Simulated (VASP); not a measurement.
## SiGe: single point with PBE

Crystal: SiGe.

```
CELL_PARAMETERS angstrom
3.97064 0.00000 0.00000
-1.98532 3.43867 0.00000
0.00000 0.00000 5.58965
ATOMIC_POSITIONS crystal
Si 0.33333 0.66667 0.50000
Si 0.66667 0.33333 0.50000
Ge 0.00000 0.00000 0.68222
Ge 0.00000 0.00000 0.31778
```

```
Program                : VASP 6.6.1
Task                   : single point
Functional             : PBE
Potentials or basis    : VASP PAW PBE potentials, release 64 (Si, Ge_d)
Cutoff                 : 520 eV
k mesh                 : 6 × 6 × 4
Occupations            : gaussian, width 0.1 eV
Spin                   : no spin polarisation
Dipole correction      : no
Further INCAR settings : ALGO = Normal; EDIFF = 1e-06; NBANDS = 26
```

| Quantity | Value |
| --- | --- |
| Pressure | 36.3 GPa |
| Largest force | 11.979 eV/Å |
| Band gap on the k mesh | zero (band 18 reaches 7.14 eV, above the bottom of band 19 at 5.59 eV) |

Forces on the atoms (eV/Å):
```
Si    0.000   0.000   0.000
Si    0.000   0.000   0.000
Ge    0.000   0.000  11.979
Ge    0.000   0.000 -11.979
```

Stress tensor (GPa, compression positive):
```
29.33  0.00  0.00
 0.00 29.33  0.00
 0.00  0.00 50.37
```

Levels at points of the mesh, in eV from the Fermi level:
```csv
k point,band 15,band 16,band 17,band 18,band 19,band 20,band 21,band 22
"(0.00, 0.00, 0.00)",-3.96,-3.84,-3.84,-3.30,-0.61,2.59,2.59,2.90
"(0.50, 0.00, 0.00)",-5.80,-4.36,-2.18,0.65,1.51,2.19,3.56,5.13
"(0.00, 0.00, 0.50)",-3.83,-3.83,-3.67,-1.16,-0.58,0.77,2.23,2.23
"(0.50, 0.00, 0.50)",-5.77,-4.66,0.12,0.31,0.98,3.70,4.58,4.61
```

Wall time 19 s on 1 thread of Intel(R) Xeon(R) Platinum 8559C (Emerald Rapids) (shared host), peak memory 0.19 GiB.

Caveat: forces of over 1 eV/Å act on the atoms, so gaps and moduli don't describe the material at rest.
